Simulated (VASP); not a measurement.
# LiF (P1) in VASP: single point with PBE

Aim: the single point of LiF with PBE.

All numbers are computed with VASP 6.6.1; they aren't measurements. Logs are shortened: lines on timing, memory, paths and dates and some standing lists are left out, and cuts for length are marked.

## 1. The cell of the first run

The typed cell holds 8 atoms: a = 4.095 Å, b = 3.978 Å, c = 4.923 Å, α = 67.91°, β = 113.95°, γ = 86.74°.

## 2. Single point, PBE

Input file INCAR:

```
SYSTEM = LiF
PREC = Accurate ; ENCUT = 520
EDIFF = 1E-6 ; ISMEAR = -1
SIGMA = 0.05 ; LREAL = .False.
LASPH = .True. ; NELM = 100
ALGO = Normal ; ISIF = 2
LWAVE = .False. ; LCHARG = .True.
GGA = PE ; LELF = .True.
LVHAR = .True. ; NBANDS = 30
```

Input file KPOINTS:

```
regular mesh
0
Gamma
  4 4 4
  0 0 0
```

Input file POSCAR:

```
LiF
1.0
   -4.0933510000     -0.0323140000      0.1148250000
   -0.1148250000     -0.0098700000      3.9760880000
    2.0215780000      4.0574650000      1.9207620000
Li F
4 4
Direct
    1.0283914765     -0.0367519075      1.0075630229
    0.5707512525      0.4574189073      0.0191703393
    0.7386151641      0.7141173731      0.5284543302
    0.2395933280      0.2230213837      0.5101964995
    0.7322819803      0.2470353794      0.4709044192
    0.2444225648      0.7059853113      0.5096875379
    1.0144483440      0.5156087887      1.0002863715
    0.5149071637      1.0074488187      1.0148928530
```

Potentials or basis: VASP PAW PBE potentials, release 64 (Li_sv, F).

Command:

```bash
> cat potpaw_PBE.64/Li_sv/POTCAR potpaw_PBE.64/F/POTCAR > POTCAR
> mpirun -np 1 vasp_std > vasp.out
```

OUTCAR:

```text
SYSTEM = LiF
   PREC = Accurate
   ENCUT = 520
   EDIFF = 1E-6
   ISMEAR = -1
   LREAL = .False.
   LASPH = .True.
   NELM = 100
   ISIF = 2
   GGA = PE

 ion  position               nearest neighbor table
   1  0.028  0.963  0.008-   7 1.80   8 2.00   6 2.04   8 2.12   5 2.17   7 2.18
   2  0.571  0.457  0.019-   8 1.82   5 1.85   7 1.88   6 2.08   8 2.18   7 2.24
   3  0.739  0.714  0.528-   7 1.92   5 1.98   6 1.99   5 2.03   8 2.09   6 2.11
   4  0.240  0.223  0.510-   6 1.92   5 2.00   8 2.05   6 2.06   7 2.08   5 2.11
   5  0.732  0.247  0.471-   2 1.85   3 1.98   4 2.00   3 2.03   4 2.11   1 2.17
   6  0.244  0.706  0.510-   4 1.92   3 1.99   1 2.04   4 2.06   2 2.08   3 2.11
   7  0.014  0.516  0.000-   1 1.80   2 1.88   3 1.92   4 2.08   1 2.18   2 2.24
   8  0.515  0.007  0.015-   2 1.82   1 2.00   4 2.05   3 2.09   1 2.12   2 2.18

  LATTYP: Found a triclinic cell.
 ALAT       =     4.0950886907
 B/A-ratio  =     1.8689414766
 C/A-ratio  =     3.3650841487
 COS(alpha) =     0.0037859150
 COS(beta)  =     0.5708508106
 COS(gamma) =     0.8089518445

  Lattice vectors:

 A1 = (  -4.0933510000,  -0.0323140000,   0.1148250000)
 A2 = (  -6.1651240000,   3.9928370000,   2.1504120000)
 A3 = (  -8.0216820000,  -8.1373740000,  -7.7027870000)

Analysis of symmetry for initial positions (statically):
=====================================================================
 Subroutine PRICEL returns:
 Original cell was already a primitive cell.

 Routine SETGRP: Setting up the symmetry group for a
 triclinic supercell.

 Subroutine GETGRP returns: Found  1 space group operations
 (whereof  1 operations were pure point group operations)
 out of a pool of  2 trial point group operations.

The static configuration has the point symmetry C_1 .

Analysis of symmetry for dynamics (positions and initial velocities):
=====================================================================
 Subroutine PRICEL returns:
 Original cell was already a primitive cell.

 Routine SETGRP: Setting up the symmetry group for a
 triclinic supercell.

 Subroutine GETGRP returns: Found  1 space group operations
 (whereof  1 operations were pure point group operations)
 out of a pool of  2 trial point group operations.

The dynamic configuration has the point symmetry C_1 .

 Subroutine INISYM returns: Found  1 space group operations
 (whereof  1 operations are pure point group operations),
 and found     1 'primitive' translations

----------------------------------------------------------------------------------------

                                     Primitive cell

  volume of cell :      65.7969

  direct lattice vectors                    reciprocal lattice vectors
    -4.093351000 -0.032314000  0.114825000    -0.245479594  0.125515393 -0.006777606
    -0.114825000 -0.009870000  3.976088000     0.008024176 -0.123022224  0.251429834
     2.021578000  4.057465000  1.920762000    -0.001935501  0.247159661  0.000557639

  length of vectors
     4.095088691  3.977757909  4.923324740     0.275790285  0.280028243  0.247167869

  position of ions in fractional coordinates (direct lattice)
     0.028391476  0.963248093  0.007563023
     0.570751253  0.457418907  0.019170339
     0.738615164  0.714117373  0.528454330
     0.239593328  0.223021384  0.510196499
     0.732281980  0.247035379  0.470904419
     0.244422565  0.705985311  0.509687538
     0.014448344  0.515608789  0.000286372
     0.514907164  0.007448819  0.014892853

  ion indices of the primitive-cell ions
   primitive index   ion index
                 1           1
                 2           2
                 3           3
                 4           4
                 5           5
                 6           6
                 7           7
                 8           8

----------------------------------------------------------------------------------------

 KPOINTS: regular mesh

Automatic generation of k-mesh.
 Grid dimensions read from file:
 generate k-points for:    4    4    4

 Generating k-lattice:

  Cartesian coordinates                     Fractional coordinates (reciprocal lattice)
    -0.061369899  0.031378848 -0.001694401     0.250000000  0.000000000 -0.000000000
     0.002006044 -0.030755556  0.062857459     0.000000000  0.250000000 -0.000000000
    -0.000483875  0.061789915  0.000139410     0.000000000  0.000000000  0.250000000

  Length of vectors
     0.068947571  0.070007061  0.061791967

  Shift w.r.t. Gamma in fractional coordinates (k-lattice)
     0.000000000  0.000000000  0.000000000

 Subroutine IBZKPT returns following result:
 ===========================================

 Found     36 irreducible k-points:

 Following reciprocal coordinates:
            Coordinates               Weight
  0.000000  0.000000  0.000000      1.000000
  0.250000 -0.000000 -0.000000      2.000000
  0.500000 -0.000000 -0.000000      1.000000
 -0.000000  0.250000  0.000000      2.000000
  0.250000  0.250000 -0.000000      2.000000
  0.500000  0.250000 -0.000000      2.000000
[... 16 lines left out ...]
  0.000000 -0.250000  0.250000      2.000000
  0.250000 -0.250000  0.250000      2.000000
 [... further k-points ...]
   k-points           NKPTS =     36   k-points in BZ     NKDIM =     36   number of bands    NBANDS=     30
   number of dos      NEDOS =    301   number of ions     NIONS =      8
   total plane-waves  NPLWV =  36000
   dimension x,y,z NGX =    30 NGY =   30 NGZ =   40
   dimension x,y,z NGXF=    60 NGYF=   60 NGZF=   80
   ions per type =               4   4
   NGX,Y,Z   is equivalent  to a cutoff of  12.18, 12.54, 13.51 a.u.
   NGXF,Y,Z  is equivalent  to a cutoff of  24.36, 25.08, 27.01 a.u.
 SYSTEM =  LiF
   PREC   = accura    normal or accurate (medium, high low for compatibility)
   ISTART =      0    job   : 0-new  1-cont  2-samecut
   ICHARG =      2    charge: 1-file 2-atom 10-const
   ISPIN  =      1    spin polarized calculation?
   LNONCOLLINEAR =      F non collinear calculations
   LSORBIT =      F    spin-orbit coupling
   LASPH  =      T    aspherical Exc in radial PAW
   ENCUT  =  520.0 eV  38.22 Ry    6.18 a.u.   7.61  7.40  9.15*2*pi/ulx,y,z
   NELM   =    100;   NELMIN=  2; NELMDL= -5     # of ELM steps
   EDIFF  = 0.1E-05   stopping-criterion for ELM
   LREAL  =      F    real-space projection
   EDIFFG = 0.1E-04   stopping-criterion for IOM
   NSW    =      0    number of steps for IOM
   IBRION =     -1    ionic relax: 0-MD 1-quasi-New 2-CG
   NFREE  =      0    steps in history (QN), initial steepest desc. (CG)
   ISIF   =      2    stress and relaxation
   ISYM   =      2    0-nonsym 1-usesym 2-fastsym
   POTIM  = 0.5000    time-step for ionic-motion
   TEBEG  =    0.0;   TEEND  =   0.0 temperature during run
   PSTRESS=    0.0 pullay stress
   NELECT =      40.0000    total number of electrons
   NUPDOWN=      -1.0000    fix difference up-down
   EMIN   =  10.00;   EMAX   =-10.00  energy-range for DOS
   EFERMI =   0.00;   METHOD = LEGACY
   ISMEAR =    -1;   SIGMA  =   0.05  broadening in eV -4-tet -1-fermi 0-gaus
   EFERMI_NEDOS =   21; number of points for ismear=-14 and -15
   IALGO  =     38    algorithm
   IMIX   =      4    mixing-type and parameters
     AMIX     =   0.40;   BMIX     =  1.00
     AMIX_MAG =   1.60;   BMIX_MAG =  1.00
  volume/ion in A,a.u.               =       8.22        55.50
  Fermi-wavevector in a.u.,A,eV,Ry     =   1.386840  2.620748 26.168427  1.923325
  Thomas-Fermi vector in A             =   2.511118
   LORBIT       =      0    0 simple, 1 ext, 2 COOP (PROOUT), +10 PAW based schemes
   GGA     = PE    functional components
   LHFCALC =     F    Hartree Fock is set to
   AEXX    =    0.0000 exact exchange contribution
   IVDW    =     0    specifies the selected vdW correction
   LEPSILON=     F    determine dielectric tensor
   LRPA    =     F    only Hartree local field effects (RPA)
 non-spin polarized calculation
  energy-cutoff  :      520.00
  volume of cell :       65.80
 maximum number of plane-waves:      1783
   NGX = 15   NGY = 15   NGZ = 19

 number of electron      39.9999998 magnetization

 Free energy of the ion-electron system (eV)
  ---------------------------------------------------
  ext. energy  EPLUGINS =         0.00000000
  ---------------------------------------------------
  free energy    TOTEN  =       -38.15785218 eV

  energy without entropy =      -38.15785218  energy(sigma->0) =      -38.15785218

 E-fermi :   0.2294     XC(G=0):  -9.9316

 val. band max:       -0.8411740763   @ k =   0.0000   0.0000   0.0000
 cond. band min:       7.8398879145   @ k =   0.0000   0.0000   0.0000
 fundamental gap:      8.6810619909
 Fermi energy:         0.2294410049

 k-point     1 :       0.0000    0.0000    0.0000
  band No.  band energies     occupation
      1     -42.1097      2.00000
      2     -42.0531      2.00000
      3     -41.9353      2.00000
      4     -41.7208      2.00000
      5     -21.0244      2.00000
      6     -20.4478      2.00000
[... 22 lines left out ...]
     29      16.3765      0.00000
     30      16.6453      0.00000

 k-point     2 :       0.2500   -0.0000   -0.0000
  band No.  band energies     occupation
      1     -42.1049      2.00000
      2     -42.0538      2.00000
      3     -41.9369      2.00000
      4     -41.7216      2.00000
      5     -20.9297      2.00000
      6     -20.5053      2.00000
[... 22 lines left out ...]
     29      17.1035      0.00000
     30      17.4884      0.00000

 k-point     3 :       0.5000   -0.0000   -0.0000
  band No.  band energies     occupation
      1     -42.1000      2.00000
      2     -42.0544      2.00000
      3     -41.9387      2.00000
      4     -41.7225      2.00000
      5     -20.7523      2.00000
      6     -20.6353      2.00000
[... 22 lines left out ...]
     29      16.8954      0.00000
     30      17.1753      0.00000

 k-point     4 :      -0.0000    0.2500    0.0000
  band No.  band energies     occupation
      1     -42.1037      2.00000
      2     -42.0547      2.00000
      3     -41.9364      2.00000
      4     -41.7216      2.00000
      5     -20.9360      2.00000
      6     -20.4945      2.00000
[... 22 lines left out ...]
     29      17.0650      0.00000
     30      17.6323      0.00000

 k-point     5 :       0.2500    0.2500   -0.0000
  band No.  band energies     occupation
      1     -42.1021      2.00000
      2     -42.0546      2.00000
      3     -41.9364      2.00000
      4     -41.7216      2.00000
      5     -20.9167      2.00000
      6     -20.5115      2.00000
[... 22 lines left out ...]
     29      17.0888      0.00000
     30      17.3624      0.00000
[... 526 lines left out ...]
     29      16.9169      0.00000
     30      17.6038      0.00000

 k-point    22 :      -0.2500    0.5000    0.2500
  band No.  band energies     occupation
      1     -42.0965      2.00000
      2     -42.0563      2.00000
      3     -41.9371      2.00000
      4     -41.7221      2.00000
      5     -20.7691      2.00000
      6     -20.5826      2.00000
[... 22 lines left out ...]
     29      17.0673      0.00000
     30      17.5539      0.00000

 k-point    23 :       0.0000   -0.2500    0.2500
  band No.  band energies     occupation
      1     -42.0982      2.00000
      2     -42.0583      2.00000
      3     -41.9367      2.00000
      4     -41.7230      2.00000
      5     -20.8198      2.00000
      6     -20.5812      2.00000
[... 22 lines left out ...]
     29      16.6130      0.00000
     30      17.3463      0.00000

 k-point    24 :       0.2500   -0.2500    0.2500
  band No.  band energies     occupation
      1     -42.0963      2.00000
      2     -42.0576      2.00000
      3     -41.9374      2.00000
      4     -41.7232      2.00000
      5     -20.7333      2.00000
      6     -20.5994      2.00000
[... 22 lines left out ...]
     29      16.4477      0.00000
     30      17.5935      0.00000

 [... further k-points ...]
[... 5 lines left out ...]
  --------------------------------------------------------------------------------------
  -------------------------------------------------------------------------------------
  Total        0.5367847      1.2217884      2.2299929     -0.3383022      0.3143026      1.4584888
  in kB       13.0708946     29.7509710     54.3011026     -8.2377766      7.6533778     35.5147088
  external PRESSURE =      32.3743228 kB  Pullay stress =       0.0000000 kB

 VOLUME and BASIS-vectors are now :
 -----------------------------------------------------------------------------
  energy-cutoff  :      520.00
  volume of cell :       65.80
      direct lattice vectors                 reciprocal lattice vectors
    -4.093351000 -0.032314000  0.114825000    -0.245479594  0.125515393 -0.006777606
    -0.114825000 -0.009870000  3.976088000     0.008024176 -0.123022224  0.251429834
     2.021578000  4.057465000  1.920762000    -0.001935501  0.247159661  0.000557639

 POSITION                                       TOTAL-FORCE (eV/Angst)
 -----------------------------------------------------------------------------------
     -0.21153      0.02026      3.84775         0.002056      0.125682      0.426103
     -2.35005      0.05483      1.92110         0.628605     -0.210594      0.377218
     -2.03710      2.11327      3.93924        -0.324277     -0.419637      0.016953
      0.02505      2.06016      1.89423        -0.149797     -0.012881      0.023506
     -2.07388      1.88458      1.97081        -0.084655      0.931330      0.063606
     -0.05120      2.05317      3.81411        -0.274849      0.046356      0.616231
     -0.11777     -0.00439      2.05232         0.229250     -0.089556     -0.754204
     -2.07844      0.04371      0.11735        -0.026333     -0.370700     -0.769413
 -----------------------------------------------------------------------------------
    total drift:                                0.000852      0.000752     -0.000484

  FREE ENERGIE OF THE ION-ELECTRON SYSTEM (eV)
  ---------------------------------------------------
  free  energy   TOTEN  =       -38.1578521813 eV

  energy  without entropy=      -38.1578521812  energy(sigma->0) =      -38.15785218
```

Wall time 37 s (1 thread of Intel Xeon 6975P-C (Granite Rapids), shared host); peak memory 0.19 GiB.

Results:

```
Free energy            : -38.1579 eV
Largest force          : 0.937 eV/Å
Band gap on the k mesh : 8.68 eV
```

Forces in eV/Å, atoms in the order of the input:
```
Li   0.002  0.126  0.426
Li   0.629 -0.211  0.377
Li  -0.324 -0.420  0.017
Li  -0.150 -0.013  0.024
F   -0.085  0.931  0.064
F   -0.275  0.046  0.616
F    0.229 -0.090 -0.754
F   -0.026 -0.371 -0.769
```

Levels at points of the mesh, in eV from the valence-band top:
```
           k point  band 16  band 17  band 18  band 19  band 20  band 21  band 22  band 23  band 24  band 25
(0.00, 0.00, 0.00)    -0.93    -0.86    -0.40    -0.14     0.00     8.68    13.95    14.02    14.17    15.08
(0.50, 0.00, 0.00)    -0.85    -0.74    -0.71    -0.52    -0.37    10.91    11.13    13.08    13.30    14.68
(0.00, 0.50, 0.00)    -0.94    -0.82    -0.62    -0.48    -0.36    10.86    11.28    12.84    13.55    14.50
(0.50, 0.50, 0.00)    -0.56    -0.46    -0.38    -0.31    -0.19    10.27    10.45    11.77    12.07    14.24
(0.00, 0.00, 0.50)    -1.03    -0.95    -0.81    -0.50    -0.39    10.69    11.21    14.05    14.22    15.62
(0.50, 0.00, 0.50)    -0.88    -0.88    -0.69    -0.48    -0.31    10.93    11.05    12.92    13.31    14.86
(0.00, 0.50, 0.50)    -0.92    -0.88    -0.65    -0.53    -0.29    10.92    11.06    13.18    13.35    14.32
(0.50, 0.50, 0.50)    -0.54    -0.45    -0.38    -0.28    -0.22    10.53    10.73    11.16    12.04    15.52
```

Caveat: the k points lie up to 0.44 Å⁻¹ apart; the cutoff is under 1.25 times the usual one of these potentials, so pressure, stress and relaxed cells hold a basis-set (Pulay) error.
